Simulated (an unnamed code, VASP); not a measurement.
Mo: VASP beside the unnamed code

Contents of POSCAR:

```
Mo
1.0
    4.5275045134      0.0000000000      0.0000000000
   -2.2637522567      3.9209339244      0.0000000000
    0.0000000000      0.0000000000      2.4777301158
Mo
3
Direct
    0.0000000000      1.0000000000      1.0000000000
    0.3333333333      0.6666666667      0.5000000000
    0.6666666667      0.3333333333      0.5000000000
```

INCAR.step1

```
SYSTEM = Mo
PREC = Accurate
ENCUT = 520
ISMEAR = -1
SIGMA = 0.1
LREAL = .False.
LASPH = .True.
NELM = 100
NBANDS = 28
GGA = PE
ALGO = Normal
EDIFF = 1E-4
LWAVE = .True.
LCHARG = .False.
```

File INCAR.step2:

```
SYSTEM = Mo
PREC = Accurate
ENCUT = 520
EDIFF = 1E-6
ISMEAR = -1
SIGMA = 0.1
LREAL = .False.
LASPH = .True.
NELM = 100
ALGO = Normal
ISIF = 2
LWAVE = .False.
LCHARG = .True.
METAGGA = R2SCAN
LMIXTAU = .True.
LELF = .True.
LVHAR = .True.
NBANDS = 28
ISTART = 1
```

Contents of KPOINTS:

```
regular mesh
0
Gamma
  9 9 14
  0 0 0
```

Input for the unnamed code:

```yaml
crystal:
  lattice:
    - [4.5275045134, 0.0, 0.0]
    - [-2.2637522567, 3.9209339244, 0.0]
    - [0.0, 0.0, 2.4777301158]
  atoms:
    - { symbol: Mo, position: [0.0, 1.0, 1.0] }
    - { symbol: Mo, position: [0.3333333333, 0.6666666667, 0.5] }
    - { symbol: Mo, position: [0.6666666667, 0.3333333333, 0.5] }
hamiltonian:
  xc: r2scan
  pseudopotentials:
    kind: paw
    paw:
      Mo: "pseudopotentials/Mo.paw"
basis:
  ecutwfc: 500
  fft_grid_basis: typed
kpoints:
  mp_grid: { grid: [9, 9, 14], shift: [0, 0, 0] }
magnetization:
  spin_polarized: false
scf:
  occupations: { method: fermi_dirac, width: 0.1 }
  lower_state_search: "off"
output:
  stress: true
```

Alike in both runs: task single point; functional r2SCAN; k mesh 9 × 9 × 14; occupations fermi-dirac, width 0.1 eV; no spin polarisation.

|  | VASP | unnamed code |
| --- | --- | --- |
| version | VASP 6.6.1 | unnamed code |
| potentials or method | VASP PAW PBE potentials, release 64 (Mo_sv) | plane waves (500 eV) with PAW, scalar-relativistic |
| plane-wave cutoff (eV) | 520 | 500 |
| valence electrons in the cell | 42 | 42 |

The unnamed code gave:

- pressure (GPa): 24.7
- traceless stress, the component that is largest in VASP (GPa): 0.83

Task: Which values does VASP return?

Result: Pressure (GPa): 26.3; traceless stress, the component that is largest in VASP (GPa): 1.24.

VASP's potentials were made for PBE, not for r2SCAN.

Time and hardware:

- unnamed code: 15 s of wall time on 1 thread of an Intel Xeon Platinum 8259CL (Skylake/Cascade Lake), started by `dft run input.yaml --threads 1 --pin off --max-ram 3584MiB --backend cpu --events-out ev --progress --plain --runs-dir out`.

Each time is that of a single run on a shared host, so it is rough. A time includes anything else that the run computed. The unnamed code was a development build.
